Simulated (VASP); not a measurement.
# GaSbAs2 (P-4m2) in VASP: vibrations by perturbation theory with PBE

Aim: the vibrations by perturbation theory of GaSbAs2 with PBE.

Program: VASP 6.6.1. These are calculated values, not measurements. Logs are shortened: lines on timing, memory, paths and dates and some standing lists are left out, and cuts for length are marked.

## Step 1: The cell of the first run

It takes space group P-4m2 (No. 115, tetragonal). Conventional cell: a = 3.682 Å, b = 3.682 Å, c = 6.690 Å, α = 90.00°, β = 90.00°, γ = 90.00°. Within 3.1 Å of Ga (site symmetry -4m2) lie 4 As at 2.34 Å. Within 3.5 Å of Sb (site symmetry -4m2) lie 4 As at 2.64 Å. As (site symmetry 2mm) has 2 Ga at 2.34 Å and 2 Sb at 2.64 Å within 3.1 Å.

## Step 2: Vibrations by perturbation theory, PBE

File INCAR:

```
PREC = Accurate ; ENCUT = 520
EDIFF = 1E-8 ; ISMEAR = -1
SIGMA = 0.15 ; LREAL = F
LASPH = T ; NELM = 60
ALGO = Normal ; ISIF = 2
LWAVE = F ; LCHARG = F
GGA = PE ; IBRION = 8
NSW = 1 ; KPAR = 2
```

File KPOINTS:

```
regular mesh
0
Gamma
  12 12 6
```

File POSCAR:

```
GaSbAs2
1.0
    3.6824436895      0.0000000000      0.0000000000
    0.0000000000      3.6824436895      0.0000000000
    0.0000000000      0.0000000000      6.6896887450
Ga Sb As
1 1 2
Direct
    0.5000000000      0.5000000000      0.0000000000
    0.0000000000      0.0000000000      0.5000000000
    0.5000000000      0.0000000000      0.7832077770
    0.0000000000      0.5000000000      0.2167922230
```

Potentials or basis: VASP PAW PBE potentials, release 64 (Ga_d, Sb, As).

Started as:

```
$ cat potpaw_PBE.64/Ga_d/POTCAR potpaw_PBE.64/Sb/POTCAR potpaw_PBE.64/As/POTCAR > POTCAR
$ mpirun -np 2 vasp_std > vasp.out
```

OUTCAR:

```text
PREC = Accurate
   ENCUT = 520
   EDIFF = 1E-8
   ISMEAR = -1
   LREAL = F
   LASPH = T
   NELM = 60
   ISIF = 2
   GGA = PE
   IBRION = 8
   NSW = 1

 ion  position               nearest neighbor table
   1  0.500  0.500  0.000-   3 2.34   4 2.34   3 2.34   4 2.34
   2  0.000  0.000  0.500-   3 2.64   4 2.64   4 2.64   3 2.64
   3  0.500  0.000  0.783-   1 2.34   1 2.34   2 2.64   2 2.64
   4  0.000  0.500  0.217-   1 2.34   1 2.34   2 2.64   2 2.64

  LATTYP: Found a simple tetragonal cell.
 ALAT       =     3.6824436895
 C/A-ratio  =     1.8166438672

  Lattice vectors:

 A1 = (   3.6824436895,   0.0000000000,   0.0000000000)
 A2 = (   0.0000000000,   3.6824436895,   0.0000000000)
 A3 = (   0.0000000000,   0.0000000000,   6.6896887450)

Analysis of symmetry for initial positions (statically):
=====================================================================
 Subroutine PRICEL returns:
 Original cell was already a primitive cell.

 Routine SETGRP: Setting up the symmetry group for a
 simple tetragonal supercell.

 Subroutine GETGRP returns: Found  8 space group operations
 (whereof  8 operations were pure point group operations)
 out of a pool of 16 trial point group operations.

The static configuration has the point symmetry D_2d.

Analysis of symmetry for dynamics (positions and initial velocities):
=====================================================================
 Subroutine PRICEL returns:
 Original cell was already a primitive cell.

 Routine SETGRP: Setting up the symmetry group for a
 simple tetragonal supercell.

 Subroutine GETGRP returns: Found  8 space group operations
 (whereof  8 operations were pure point group operations)
 out of a pool of 16 trial point group operations.

The dynamic configuration has the point symmetry D_2d.

 Subroutine INISYM returns: Found  8 space group operations
 (whereof  8 operations are pure point group operations),
 and found     1 'primitive' translations

----------------------------------------------------------------------------------------

                                     Primitive cell

  volume of cell :      90.7148

  direct lattice vectors                    reciprocal lattice vectors
     3.682443689  0.000000000  0.000000000     0.271558803  0.000000000  0.000000000
     0.000000000  3.682443689  0.000000000     0.000000000  0.271558803  0.000000000
     0.000000000  0.000000000  6.689688745     0.000000000  0.000000000  0.149483786

  length of vectors
     3.682443689  3.682443689  6.689688745     0.271558803  0.271558803  0.149483786

  position of ions in fractional coordinates (direct lattice)
     0.500000000  0.500000000  0.000000000
     0.000000000  0.000000000  0.500000000
     0.500000000  0.000000000  0.783207777
     0.000000000  0.500000000  0.216792223

  ion indices of the primitive-cell ions
   primitive index   ion index
                 1           1
                 2           2
                 3           3
                 4           4

[... 126 lines left out ...]
 Fermi energy:         6.1339604258

 k-point     1 :       0.0000    0.0000    0.0000
  band No.  band energies     occupation
      1      -9.2973      2.00000
      2      -9.1674      2.00000
      3      -9.1674      2.00000
      4      -9.1173      2.00000
      5      -9.0685      2.00000
      6      -8.0642      2.00000
[... 481 lines left out ...]
      5      -9.0911      2.00000
      6      -5.7105      2.00000
[... 10 lines left out ...]
     17       7.8314      0.00002
     18      10.2526      0.00000

 [... further k-points ...]

------------------------ aborting loop because EDIFF is reached ----------------------------------------

  FORCE on cell =-STRESS in cart. coord.  units (eV):
  Direction    XX          YY          ZZ          XY          YZ          ZX
  --------------------------------------------------------------------------------------
  -------------------------------------------------------------------------------------
  Total        8.6025317      8.6025317      8.6867855      0.0000000      0.0000000      0.0000000
  in kB      151.9353130    151.9353130    153.4233773      0.0000000      0.0000000      0.0000000
  external PRESSURE =     152.4313345 kB  Pullay stress =       0.0000000 kB

 VOLUME and BASIS-vectors are now :
 -----------------------------------------------------------------------------
  energy-cutoff  :      520.00
  volume of cell :       90.71
      direct lattice vectors                 reciprocal lattice vectors
     3.682443689  0.000000000  0.000000000     0.271558803  0.000000000  0.000000000
     0.000000000  3.682443689  0.000000000     0.000000000  0.271558803  0.000000000
     0.000000000  0.000000000  6.689688745     0.000000000  0.000000000  0.149483786

 POSITION                                       TOTAL-FORCE (eV/Angst)
 -----------------------------------------------------------------------------------
      1.84122      1.84122      0.00000         0.000000      0.000000      0.000000
      0.00000      0.00000      3.34484         0.000000     -0.000000      0.000000
      1.84122      0.00000      5.23942         0.000000     -0.000000      0.006635
      0.00000      1.84122      1.45027         0.000000     -0.000000     -0.006635
 -----------------------------------------------------------------------------------
    total drift:                                0.000000      0.000000     -0.000000

  FREE ENERGIE OF THE ION-ELECTRON SYSTEM (eV)
  ---------------------------------------------------
  free  energy   TOTEN  =       -15.1532117654 eV

  energy  without entropy=      -15.0042885601  energy(sigma->0) =      -15.07875016

[... ionic steps 2 to 9 ...]

--------------------------------------- Ionic step       10  -------------------------------------------

------------------------ aborting loop because EDIFF is reached ----------------------------------------

--------------------------------------- Ionic step       11  -------------------------------------------

------------------------ aborting loop because EDIFF is reached ----------------------------------------

--------------------------------------- Ionic step       12  -------------------------------------------

 Free energy of the ion-electron system (eV)
  ---------------------------------------------------
  ---------------------------------------------------
  free energy    TOTEN  =        -0.05518688 eV

  energy without entropy =       -0.05518637

------------------------ aborting loop because EDIFF is reached ----------------------------------------

 INTERNAL STRAIN TENSOR  FOR ION    3  DIRECTION 3   (eV/Angst):
 -----------------------------------------------------------------------------
    -6.49585  0.00000  0.00000
     0.00000 11.39964  0.00000
     0.00000  0.00000 -3.73301

 INTERNAL STRAIN TENSOR FOR ION    4 for displacements in x,y,z  (eV/Angst):
          X           Y           Z          XY          YZ          ZX
  --------------------------------------------------------------------------------
  x     0.00000     0.00000     0.00000     0.00000     0.00000   -21.48665
  y     0.00000     0.00000     0.00000     0.00000    11.03489     0.00000
  z   -11.39964     6.49585     3.73301     0.00000     0.00000     0.00000

 SECOND DERIVATIVES (NOT SYMMETRIZED)
 ------------------------------------
               1X          1Y          1Z          2X          2Y          2Z          3X          3Y          3Z          4X          4Y          4Z
  1X    -9.941393    0.000000    0.000000   -0.200411    0.000000    0.000000   -0.658504    0.000000    0.000000   10.800308    0.000000    0.000000
  1Y     0.000000   -9.941393    0.000000    0.000000   -0.200411    0.000000    0.000000   10.800308    0.000000    0.000000   -0.658504    0.000000
  1Z     0.000000    0.000000  -13.069607    0.000000    0.000000    2.429003    0.000000    0.000000    5.320302    0.000000    0.000000    5.320302
  2X    -0.198085    0.000000    0.000000   -6.313519    0.000000    0.000000    6.723960    0.000000    0.000000   -0.212357    0.000000    0.000000
  2Y     0.000000   -0.198085    0.000000    0.000000   -6.313519    0.000000    0.000000   -0.212357    0.000000    0.000000    6.723960    0.000000
  2Z     0.000000    0.000000    2.428146    0.000000    0.000000   -9.041003    0.000000    0.000000    3.306429    0.000000    0.000000    3.306429
  3X    -0.651307    0.000000    0.000000    6.724769    0.000000    0.000000   -5.986102    0.000000    0.000000   -0.087359    0.000000    0.000000
  3Y     0.000000   10.803302    0.000000    0.000000   -0.214104    0.000000    0.000000  -10.501660    0.000000    0.000000   -0.087537    0.000000
  3Z     0.000000    0.000000    5.315800    0.000000    0.000000    3.309594    0.000000    0.000000  -11.587254    0.000000    0.000000    2.961861
  4X    10.803302    0.000000    0.000000   -0.214104    0.000000    0.000000   -0.087537    0.000000    0.000000  -10.501660    0.000000    0.000000
  4Y     0.000000   -0.651307    0.000000    0.000000    6.724769    0.000000    0.000000   -0.087359    0.000000    0.000000   -5.986102    0.000000
  4Z     0.000000    0.000000    5.315800    0.000000    0.000000    3.309594    0.000000    0.000000    2.961861    0.000000    0.000000  -11.587254

 Eigenvectors and eigenvalues of the dynamical matrix
 ----------------------------------------------------

   1 f  =    8.433289 THz    52.987919 2PiTHz  281.304247 cm-1    34.877266 meV
             X         Y         Z           dx          dy          dz
      1.841222  1.841222  0.000000    -0.037398   -0.709072    0.000000
      0.000000  0.000000  3.344844     0.000466    0.008830   -0.000000
      1.841222  0.000000  5.239416    -0.001556    0.702491   -0.000000
      0.000000  1.841222  1.450272     0.037051   -0.029497   -0.000000
[... 71 lines left out ...]
  12 f/i=    1.857959 THz    11.673903 2PiTHz   61.974854 cm-1     7.683899 meV
             X         Y         Z           dx          dy          dz
      1.841222  1.841222  0.000000     0.356761   -0.406689    0.000000
      0.000000  0.000000  3.344844    -0.323331    0.368582    0.000000
      1.841222  0.000000  5.239416    -0.280876   -0.401688    0.000000
      0.000000  1.841222  1.450272     0.352374    0.320184    0.000000

--------------------------------------------------------------------------------------------------------

 ELASTIC MODULI CONTR FROM IONIC RELAXATION (kBar)
 Direction    XX          YY          ZZ          XY          YZ          ZX
 --------------------------------------------------------------------------------
 XX        -342.7873    313.5955     22.2222      0.0000      0.0000      0.0000
 YY         313.5955   -342.7873     22.2222      0.0000     -0.0000     -0.0000
 ZZ          22.2222     22.2222    -33.8334      0.0000      0.0000      0.0000
 XY           0.0000      0.0000      0.0000      0.0000      0.0000      0.0000
 YZ           0.0000     -0.0000      0.0000      0.0000  -1053.7405      0.0000
 ZX           0.0000     -0.0000      0.0000      0.0000      0.0000  -1159.2947
 --------------------------------------------------------------------------------
```

Run time: 15 min. Hardware: 2 MPI ranks of Intel Xeon 6975P-C (Granite Rapids), shared host; peak memory 1 GiB.

What came out:

- Highest phonon frequency at Γ, LO-TO splitting left out: 281 cm⁻¹
- Most unstable mode: 62i cm⁻¹

Phonon frequencies in cm⁻¹ (negative: imaginary):
```csv
q point,frequencies
"(0.000, 0.000, 0.000)",-62 -62 0 0 0 177 193 193 230 267 281 281
```

Caveat: the cell stands under pressure or tension, which shifts response properties; some modes are imaginary; spin-orbit coupling is left out, which moves the levels of the heavy elements.
